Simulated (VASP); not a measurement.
# NaB (P1) in VASP: single point with r2SCAN

Aim: the single point of NaB with r2SCAN.

All numbers are computed with VASP 6.6.1; they aren't measurements. Logs are shortened: lines on timing, memory, paths and dates and some standing lists are left out, and cuts for length are marked.

**1. The cell of the first run**

The typed cell holds 8 atoms: a = 4.453 Å, b = 4.446 Å, c = 5.350 Å, α = 88.78°, β = 66.64°, γ = 84.98°.

**2. Single point, r2SCAN**

POSCAR

```
NaB
1.0
    4.4483270000      0.1954517400      0.0086123600
    0.1945999000      4.4414519300     -0.0323514600
    2.1118870300      0.0571252200      4.9155578700
Na B
4 4
Direct
    0.2101300000      0.8474180000      0.1051890000
    0.3074880000      0.3610670000      0.4016080000
    0.8168120000      0.1421980000      0.9058400000
    0.7203850000      0.6684300000      0.5897400000
    0.1986200000      0.8419410000      0.6089430000
    0.2940730000      0.3559730000      0.8985570000
    0.7856250000      0.1290380000      0.4092000000
    0.7165750000      0.6456270000      0.1156400000
```

INCAR.step1

```
PREC = Accurate ; ENCUT = 520
ISMEAR = -1 ; SIGMA = 0.1
LREAL = False ; LASPH = True
NELM = 100 ; NBANDS = 30
GGA = PE ; ALGO = Normal
EDIFF = 1E-4 ; LWAVE = True
LCHARG = False
```

INCAR.step2

```
PREC = Accurate ; ENCUT = 520
EDIFF = 1E-7 ; ISMEAR = -1
SIGMA = 0.1 ; LREAL = False
LASPH = True ; NELM = 100
ALGO = Normal ; ISIF = 2
LWAVE = False ; LCHARG = False
METAGGA = R2SCAN ; LMIXTAU = True
NBANDS = 30 ; ISTART = 1
```

KPOINTS

```
Automatic mesh
0
Gamma
  5 4 4
  0.5 0 0
```

Potentials or basis: VASP PAW PBE potentials, release 64 (Na_pv, B).

Command:

```
$ cat potpaw_PBE.64/Na_pv/POTCAR potpaw_PBE.64/B/POTCAR > POTCAR
$ cp INCAR.step1 INCAR
$ mpirun -np 1 vasp_std > vasp.out
$ cp INCAR.step2 INCAR
$ mpirun -np 1 vasp_std > vasp.out
```

OUTCAR:

```text
PREC = Accurate
   ENCUT = 520
   EDIFF = 1E-7
   ISMEAR = -1
   LREAL = False
   LASPH = True
   NELM = 100
   ISIF = 2
   METAGGA = R2SCAN
   ISTART = 1

 ion  position               nearest neighbor table
   1  0.210  0.847  0.105-   7 2.24   8 2.37   6 2.40   8 2.43   3 2.63   2 2.76
   2  0.307  0.361  0.402-   7 2.30   8 2.32   5 2.35   4 2.66   1 2.76
   3  0.817  0.142  0.906-   5 2.18   6 2.39   8 2.45   8 2.45   6 2.45   1 2.63
   4  0.720  0.668  0.590-   7 2.24   5 2.35   5 2.37   6 2.48   2 2.66
   5  0.199  0.842  0.609-   3 2.18   4 2.35   2 2.35   4 2.37
   6  0.294  0.356  0.899-   3 2.39   1 2.40   3 2.45   4 2.48
   7  0.786  0.129  0.409-   4 2.24   1 2.24   2 2.30
   8  0.717  0.646  0.116-   2 2.32   1 2.37   1 2.43   3 2.45   3 2.45

  LATTYP: Found a triclinic cell.
 ALAT       =    10.1836481889
 B/A-ratio  =     0.5901968306
 C/A-ratio  =     1.5899436362
 COS(alpha) =     0.0008948515
 COS(beta)  =     0.6675689390
 COS(gamma) =     0.7387044396

  Lattice vectors:

 A1 = (   1.9472401700,  -8.7445773400,  -4.8422425900)
 A2 = (   4.2537271000,  -4.2460001900,   0.0409638200)
 A3 = (  -9.0613008600,  -9.1926060400,  -9.7750251800)

Analysis of symmetry for initial positions (statically):
=====================================================================
 Subroutine PRICEL returns:
 Original cell was already a primitive cell.

 Routine SETGRP: Setting up the symmetry group for a
 triclinic supercell.

 Subroutine GETGRP returns: Found  1 space group operations
 (whereof  1 operations were pure point group operations)
 out of a pool of  2 trial point group operations.

The static configuration has the point symmetry C_1 .

Analysis of symmetry for dynamics (positions and initial velocities):
=====================================================================
 Subroutine PRICEL returns:
 Original cell was already a primitive cell.

 Routine SETGRP: Setting up the symmetry group for a
 triclinic supercell.

 Subroutine GETGRP returns: Found  1 space group operations
 (whereof  1 operations were pure point group operations)
 out of a pool of  2 trial point group operations.

The dynamic configuration has the point symmetry C_1 .

 Subroutine INISYM returns: Found  1 space group operations
 (whereof  1 operations are pure point group operations),
 and found     1 'primitive' translations

----------------------------------------------------------------------------------------

                                     Primitive cell

  volume of cell :      96.8440

  direct lattice vectors                    reciprocal lattice vectors
     4.448327000  0.195451740  0.008612360     0.225455909 -0.010582888 -0.096740364
     0.194599900  4.441451930 -0.032351460    -0.009915554  0.225597976  0.001638308
     2.111887030  0.057125220  4.915557870    -0.000460271  0.001503302  0.203615986

  length of vectors
     4.452627163  4.445830742  5.350330765     0.245562747  0.225821720  0.203622056

  position of ions in fractional coordinates (direct lattice)
     0.210130000  0.847418000  0.105189000
     0.307488000  0.361067000  0.401608000
     0.816812000  0.142198000  0.905840000
     0.720385000  0.668430000  0.589740000
     0.198620000  0.841941000  0.608943000
     0.294073000  0.355973000  0.898557000
     0.785625000  0.129038000  0.409200000
     0.716575000  0.645627000  0.115640000

  ion indices of the primitive-cell ions
   primitive index   ion index
                 1           1
                 2           2
                 3           3
                 4           4
                 5           5
                 6           6
                 7           7
                 8           8

----------------------------------------------------------------------------------------

 KPOINTS: Automatic mesh

Automatic generation of k-mesh.
 Grid dimensions read from file:
 generate k-points for:    5    4    4

 Generating k-lattice:

  Cartesian coordinates                     Fractional coordinates (reciprocal lattice)
     0.045091182 -0.002116578 -0.019348073     0.200000000 -0.000000000 -0.000000000
    -0.002478889  0.056399494  0.000409577     0.000000000  0.250000000 -0.000000000
    -0.000115068  0.000375825  0.050903997     0.000000000  0.000000000  0.250000000

  Length of vectors
     0.049112549  0.056455430  0.050905514

  Shift w.r.t. Gamma in fractional coordinates (k-lattice)
     0.500000000  0.000000000  0.000000000

 Subroutine IBZKPT returns following result:
 ===========================================

 Found     42 irreducible k-points:

 Following reciprocal coordinates:
            Coordinates               Weight
  0.100000  0.000000  0.000000      2.000000
  0.300000  0.000000  0.000000      2.000000
  0.500000  0.000000  0.000000      1.000000
  0.100000  0.250000  0.000000      2.000000
  0.300000  0.250000  0.000000      2.000000
  0.500000  0.250000  0.000000      2.000000
[... 16 lines left out ...]
  0.300000  0.500000  0.250000      2.000000
  0.500000  0.500000  0.250000      2.000000
 [... further k-points ...]
   k-points           NKPTS =     42   k-points in BZ     NKDIM =     42   number of bands    NBANDS=     30
   number of dos      NEDOS =    301   number of ions     NIONS =      8
   total plane-waves  NPLWV =  51840
   dimension x,y,z NGX =    36 NGY =   36 NGZ =   40
   dimension x,y,z NGXF=    72 NGYF=   72 NGZF=   80
   ions per type =               4   4
   NGX,Y,Z   is equivalent  to a cutoff of  13.44, 13.46, 12.43 a.u.
   NGXF,Y,Z  is equivalent  to a cutoff of  26.88, 26.92, 24.86 a.u.
 SYSTEM =  unknown system
   PREC   = accura    normal or accurate (medium, high low for compatibility)
   ISTART =      1    job   : 0-new  1-cont  2-samecut
   ICHARG =      0    charge: 1-file 2-atom 10-const
   ISPIN  =      1    spin polarized calculation?
   LNONCOLLINEAR =      F non collinear calculations
   LSORBIT =      F    spin-orbit coupling
   LASPH  =      T    aspherical Exc in radial PAW
   ENCUT  =  520.0 eV  38.22 Ry    6.18 a.u.   8.28  8.27  9.95*2*pi/ulx,y,z
   NELM   =    100;   NELMIN=  2; NELMDL=  0     # of ELM steps
   EDIFF  = 0.1E-06   stopping-criterion for ELM
   LREAL  =      F    real-space projection
   EDIFFG = 0.1E-05   stopping-criterion for IOM
   NSW    =      0    number of steps for IOM
   IBRION =     -1    ionic relax: 0-MD 1-quasi-New 2-CG
   NFREE  =      0    steps in history (QN), initial steepest desc. (CG)
   ISIF   =      2    stress and relaxation
   ISYM   =      2    0-nonsym 1-usesym 2-fastsym
   POTIM  = 0.5000    time-step for ionic-motion
   TEBEG  =    0.0;   TEEND  =   0.0 temperature during run
   PSTRESS=    0.0 pullay stress
   NELECT =      40.0000    total number of electrons
   NUPDOWN=      -1.0000    fix difference up-down
   EMIN   =  10.00;   EMAX   =-10.00  energy-range for DOS
   EFERMI =   0.00;   METHOD = LEGACY
   ISMEAR =    -1;   SIGMA  =   0.10  broadening in eV -4-tet -1-fermi 0-gaus
   EFERMI_NEDOS =   21; number of points for ismear=-14 and -15
   IALGO  =     38    algorithm
   IMIX   =      4    mixing-type and parameters
     AMIX     =   0.40;   BMIX     =  1.00
     AMIX_MAG =   1.60;   BMIX_MAG =  1.00
  volume/ion in A,a.u.               =      12.11        81.69
  Fermi-wavevector in a.u.,A,eV,Ry     =   1.219188  2.303930 20.223949  1.486418
  Thomas-Fermi vector in A             =   2.354448
   LORBIT       =      0    0 simple, 1 ext, 2 COOP (PROOUT), +10 PAW based schemes
   METAGGA = R2SCAN    functional components
   LHFCALC =     F    Hartree Fock is set to
   AEXX    =    0.0000 exact exchange contribution
   IVDW    =     0    specifies the selected vdW correction
   LEPSILON=     F    determine dielectric tensor
   LRPA    =     F    only Hartree local field effects (RPA)
 non-spin polarized calculation
  energy-cutoff  :      520.00
  volume of cell :       96.84
 maximum number of plane-waves:      2625
 NGX is ok and might be reduce to    36
   NGX = 17   NGY = 17   NGZ = 19

 number of electron      40.0000010 magnetization

 Free energy of the ion-electron system (eV)
  ---------------------------------------------------
  ext. energy  EPLUGINS =         0.00000000
  ---------------------------------------------------
  free energy    TOTEN  =       -28.82239904 eV

  energy without entropy =      -28.72848990  energy(sigma->0) =      -28.77544447

 E-fermi :   3.5817     XC(G=0): -10.7670

 val. band max:        3.5801565943   @ k =   0.5000   0.2500   0.0000
 cond. band min:       3.5879651644   @ k =   0.3000   0.5000   0.2500
 fundamental gap:      0.0078085702
 Fermi energy:         3.5816666017

 k-point     1 :       0.1000    0.0000    0.0000
  band No.  band energies     occupation
      1     -21.1905      2.00000
      2     -21.0966      2.00000
      3     -21.0830      2.00000
      4     -21.0364      2.00000
      5     -21.0025      2.00000
      6     -20.9540      2.00000
[... 22 lines left out ...]
     29      10.8834      0.00000
     30      11.1426      0.00000

 k-point     2 :       0.3000    0.0000    0.0000
  band No.  band energies     occupation
      1     -21.1834      2.00000
      2     -21.0875      2.00000
      3     -21.0742      2.00000
      4     -21.0254      2.00000
      5     -20.9931      2.00000
      6     -20.9646      2.00000
[... 22 lines left out ...]
     29      10.8380      0.00000
     30      11.2494      0.00000

 k-point     3 :       0.5000    0.0000    0.0000
  band No.  band energies     occupation
      1     -21.1729      2.00000
      2     -21.0879      2.00000
      3     -21.0587      2.00000
      4     -21.0337      2.00000
      5     -20.9896      2.00000
      6     -20.9689      2.00000
[... 682 lines left out ...]
     29      12.1489      0.00000
     30      12.4356      0.00000

 k-point    24 :       0.5000    0.5000    0.2500
  band No.  band energies     occupation
      1     -21.1959      2.00000
      2     -21.1163      2.00000
      3     -21.0944      2.00000
      4     -21.0680      2.00000
      5     -20.9886      2.00000
      6     -20.9733      2.00000
[... 22 lines left out ...]
     29      11.8204      0.00000
     30      12.4440      0.00000

 [... further k-points ...]

------------------------ aborting loop because EDIFF is reached ----------------------------------------

  FORCE on cell =-STRESS in cart. coord.  units (eV):
  Direction    XX          YY          ZZ          XY          YZ          ZX
  --------------------------------------------------------------------------------------
  -------------------------------------------------------------------------------------
  Total       14.1498797     12.9954417      7.3553586      0.2295264      0.9201156     -3.0368896
  in kB      234.0940692    214.9951728    121.6862516      3.7972598     15.2222923    -50.2419711
  external PRESSURE =     190.2584979 kB  Pullay stress =       0.0000000 kB

 VOLUME and BASIS-vectors are now :
 -----------------------------------------------------------------------------
  energy-cutoff  :      520.00
  volume of cell :       96.84
      direct lattice vectors                 reciprocal lattice vectors
     4.448327000  0.195451740  0.008612360     0.225455909 -0.010582888 -0.096740364
     0.194599900  4.441451930 -0.032351460    -0.009915554  0.225597976  0.001638308
     2.111887030  0.057125220  4.915557870    -0.000460271  0.001503302  0.203615986

 POSITION                                       TOTAL-FORCE (eV/Angst)
 -----------------------------------------------------------------------------------
      1.32178      3.81085      0.49146         0.745630     -0.077904     -0.646777
      2.28622      1.68670      1.96509        -1.169123     -1.133572      0.056153
      5.57415      0.84296      4.45514        -1.132846      0.934417      0.705483
      4.58005      3.14329      2.88348         0.088338     -1.021239      0.716779
      2.33339      3.81305      2.96777         1.084792      0.202535     -0.730655
      3.27506      1.68984      4.40793        -0.672441      0.571120     -0.612881
      4.38401      0.75004      2.01404        -0.241610      0.791330      0.646127
      3.55742      3.01418      0.55372         1.297261     -0.266687     -0.134228
 -----------------------------------------------------------------------------------
    total drift:                               -0.015045      0.039276      0.007808

  FREE ENERGIE OF THE ION-ELECTRON SYSTEM (eV)
  ---------------------------------------------------
  free  energy   TOTEN  =       -28.8223990448 eV

  energy  without entropy=      -28.7284898998  energy(sigma->0) =      -28.77544447
```

Wall time 3.1 min (1 thread of Intel Xeon 6975P-C (Granite Rapids), shared host); peak memory 0.27 GiB.

Results:

| Item | Value |
| --- | --- |
| Free energy | -28.8224 eV |
| Pressure | 19.0 GPa |
| Largest force | 1.629 eV/Å |
| Band gap on the k mesh | zero (bands 20 and 21 overlap by 1.22 eV) |

Forces in eV/Å, atoms in the order of the input:
```
Na   0.746 -0.078 -0.647
Na  -1.169 -1.134  0.056
Na  -1.133  0.934  0.705
Na   0.088 -1.021  0.717
B    1.085  0.203 -0.731
B   -0.672  0.571 -0.613
B   -0.242  0.791  0.646
B    1.297 -0.267 -0.134
```

Stress tensor (GPa, compression positive):
```
23.41  0.38 -5.02
 0.38 21.50  1.52
-5.02  1.52 12.17
```

Caveat: the cell stands under pressure; the PAW data sets were made with another functional, which shifts forces and pressure a little.
